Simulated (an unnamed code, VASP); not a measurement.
Given: the input of a run of VASP 6.6.1 on SbPt.

Contents of INCAR:

```
PREC = Accurate
ENCUT = 520
EDIFF = 1E-7
ISMEAR = -1
SIGMA = 0.05
LREAL = F
LASPH = T
NELM = 100
ALGO = Normal
ISIF = 2
LWAVE = F
LCHARG = F
GGA = PS
NBANDS = 23
```

The input KPOINTS:

```
regular mesh
0
Gamma
  8 8 5
```

File POSCAR:

```
SbPt
1.0
    4.1200000000      0.0000000000      0.0000000000
   -2.0600000000      3.5680246636      0.0000000000
    0.0000000000      0.0000000000      5.4700000000
Pt Sb
2 2
Direct
    0.0017480000      0.0040980000      0.4985630000
   -0.0093240000     -0.0014950000     -0.0040900000
    0.6546710000      0.3216060000      0.7476780000
    0.3315370000      0.6707050000      0.2442160000
```

Potentials or basis: VASP PAW PBE potentials, release 64 (Pt, Sb).

Command:

```sh
$ cat potpaw_PBE.64/Pt/POTCAR potpaw_PBE.64/Sb/POTCAR > POTCAR
$ mpirun -np 1 vasp_std > vasp.out
```

Problem. Set up the same calculation for the unnamed code. Potentials there: all-electron LAPW, scalar-relativistic.

Solution. As run (the cutoff follows the program's own potentials):

input.yaml

```yaml
crystal:
  lattice:
    - [4.12, 0.0, 0.0]
    - [-2.06, 3.5680246636, 0.0]
    - [0.0, 0.0, 5.47]
  atoms:
    - { symbol: Pt, position: [0.001748, 0.004098, 0.498563] }
    - { symbol: Pt, position: [-0.009324, -0.001495, -0.00409] }
    - { symbol: Sb, position: [0.654671, 0.321606, 0.747678] }
    - { symbol: Sb, position: [0.331537, 0.670705, 0.244216] }
kpoints:
  mp_grid: { grid: [8, 8, 5] }
scf:
  occupations: { method: fermi_dirac, width: 0.05 }
hamiltonian:
  xc: pbesol
  pseudopotentials: { kind: all_electron, lapw: { basis_error: 0.001 } }
output:
  forces: true
  stress: true
  eigenvalues: true
  populations: true
```

Potentials or basis: all-electron LAPW, scalar-relativistic.

The run is started by

```console
$ dft run input.yaml --threads 2 --pin off --max-ram 8192MiB --backend cpu --events-out ev --progress --plain --runs-dir out
```

Both were run:

|  | VASP | unnamed code | unnamed code less VASP |
| --- | --- | --- | --- |
| gap on the k mesh at the Fermi level (eV) | none | none | - |
| pressure (GPa) | 3.5 | 3.7 | +0.23 |
| traceless stress, the component that is largest in VASP (GPa) | 1.08 | 1.07 | -0.011 |
| rms of the force components (eV/Å) | 0.157 | 0.156 | -0.0007 |

VASP's potentials were made for PBE, not for PBEsol. Atom by atom the forces differ by 0.001 eV/Å (rms over components). A gap of «none» marks a metal or a gap that the smearing closes. The unnamed code ran all-electron here, and VASP with PAW potentials.

Spin-orbit coupling is off throughout.

How long it took:

|  | VASP | unnamed code |
| --- | --- | --- |
| wall time | not given | 5.3 min |
| run on | 1 core | 2 threads |
| processor | AMD EPYC 7R43 (Zen 3) | Arm Neoverse V1 |
| launch command | `mpirun -np 1 vasp_std > vasp.out` | `dft run input.yaml --threads 2 --pin off --max-ram 8192MiB --backend cpu --events-out ev --progress --plain --runs-dir out` |

Each time is that of a single run on a shared host, so it is rough. A time includes anything else that the run computed. The unnamed code was a development build.
